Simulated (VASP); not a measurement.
The system is Hf3C.

```
Hf C
1.0
     5.78285    0.00000    0.00000
    -2.89143    5.00810    0.00000
     0.00000    0.00000    4.64163
Hf C
6 2
Direct
  0.83300 0.66600 0.25000
  0.16700 0.83300 0.75000
  0.33400 0.16700 0.25000
  0.16700 0.33400 0.75000
  0.83300 0.16700 0.25000
  0.66600 0.83300 0.75000
  0.33333 0.66667 0.25000
  0.66667 0.33333 0.75000
```

* Program: VASP 6.6.1
* Task: relaxation of cell and atoms
* Functional: PBE
* Potentials or basis: VASP PAW PBE potentials, release 64 (Hf_pv, C)
* Cutoff: 600 eV
* k mesh: 3 × 3 × 4
* Occupations: gaussian, width 0.1 eV
* Spin: no spin polarisation

At the start: pressure 3.0 GPa; volume 16.80 Å³/atom.

Q: How do energy, volume and symmetry change on relaxing?

A: Over 9 steps the energy falls by 49.8 meV/atom and the volume is 17.05 Å³/atom (+1.5 %); space group P6_3/mmc (No. 194, to 0.1 Å) before and after.

The path:
```
step  energy change (eV)  largest force (eV/Å)  pressure (GPa)  volume (Å³)
   1              0.0000                1.8651            3.04       134.43
   2             -0.2233                0.8105           -3.61       140.72
   3             -0.3416                0.1346           -1.71       138.30
   4             -0.3743                0.0659            0.85       135.31
   5             -0.3743                0.0647            0.83       135.33
   6             -0.3934                0.0229            0.50       135.70
   7             -0.3975                0.0909            0.29       135.97
   8             -0.3982                0.0290           -0.37       136.68
   9             -0.3987                0.0175           -0.11       136.40
```

Final structure:
```xyz
8
Lattice="5.8928 0.0000 0.0000 -2.9464 5.1033 0.0000 0.0000 0.0000 4.5356" Properties=species:S:1:pos:R:3 pbc="T T T"
Hf    2.9464    3.3233    1.1339
Hf   -1.4049    4.2133    3.4017
Hf    1.5415    0.8900    1.1339
Hf    0.0000    1.7799    3.4017
Hf    4.3513    0.8900    1.1339
Hf    1.4049    4.2133    3.4017
C     0.0000    3.4022    1.1339
C     2.9464    1.7011    3.4017
```

Caveat: the k points lie up to 0.41 Å⁻¹ apart in the final cell.

Time and hardware: the PBE cell relaxation behind this (8 atoms in its input) took 13 min (wall time) on one MPI rank of virtual AMD Turin. Launch command: `mpirun -np 1 vasp_std > vasp.out`. The host was shared, so the time is rough.
